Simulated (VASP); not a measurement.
## C: elastic constants with PBEsol

C:

```
C
1.0
     0.00000    1.77435    1.77435
     1.77435    0.00000    1.77435
     1.77435    1.77435    0.00000
C
2
Direct
  0.50000 0.50000 0.50000
  0.75000 0.75000 0.75000
```

| Quantity | Value |
| --- | --- |
| Program | VASP 6.6.1 |
| Task | elastic constants |
| Functional | PBEsol |
| Potentials or basis | VASP PAW PBE potentials, release 64 (C) |
| Cutoff | 600 eV |
| k mesh | 10 × 10 × 10 |
| Occupations | gaussian, width 0.01 eV |
| Spin | no spin polarisation |
| Dipole correction | no |
| Ions in elastic constants | relaxed |
| Further INCAR settings | ALGO = Normal; EDIFF = 1e-08; NBANDS = 11; IBRION = 6; POTIM = 0.015; NSW = 1; ISIF = 3 |

| Property | Result |
| --- | --- |
| Elastic constants C11, C12, C44 | 1080, 147, 581 GPa |
| Voigt bulk modulus | 458 GPa |
| Highest phonon frequency at Γ | 1316 cm⁻¹ |

Phonon frequencies in cm⁻¹ (negative: imaginary):
| q point | frequencies |
| --- | --- |
| (0.000, 0.000, 0.000) | 0 0 0 1316 1316 1316 |

Elastic tensor in Voigt notation (GPa, in the Cartesian axes of the cell as first typed):
```
1080  147  147    0    0    0
 147 1080  147    0    0    0
 147  147 1080    0    0    0
   0    0    0  581    0    0
   0    0    0    0  581    0
   0    0    0    0    0  581
```

Clamped-ion elastic tensor (GPa):
```
1080  147  147    0    0    0
 147 1080  147    0    0    0
 147  147 1080    0    0    0
   0    0    0  588    0    0
   0    0    0    0  588    0
   0    0    0    0    0  588
```

Wall time 81 s on 1 thread of Intel(R) Xeon(R) 6975P-C (Granite Rapids), on a shared host, peak memory 0.18 GiB.

Pressure term: the cell is under a pressure of 2.4 GPa, the mean of the first three numbers on the first "in kB" line of OUTCAR. By convention, VASP's IBRION = 6 tables give the curvature of the energy in logarithmic strain, while the moduli and stability follow from the slopes of stress against strain. In a stressed cell the two differ by the pressure in the nine constants of the upper-left block (C11, C12, …, C33). So 2.4 GPa was added to those nine, and the others, such as C44, are unchanged. That makes C11 1080 GPa in place of 1078, and the Voigt bulk modulus 458 GPa in place of 456.

Caveat: the cell is under stress, which shifts elastic constants; the PAW data sets were made with another functional, which shifts forces and pressure a little.
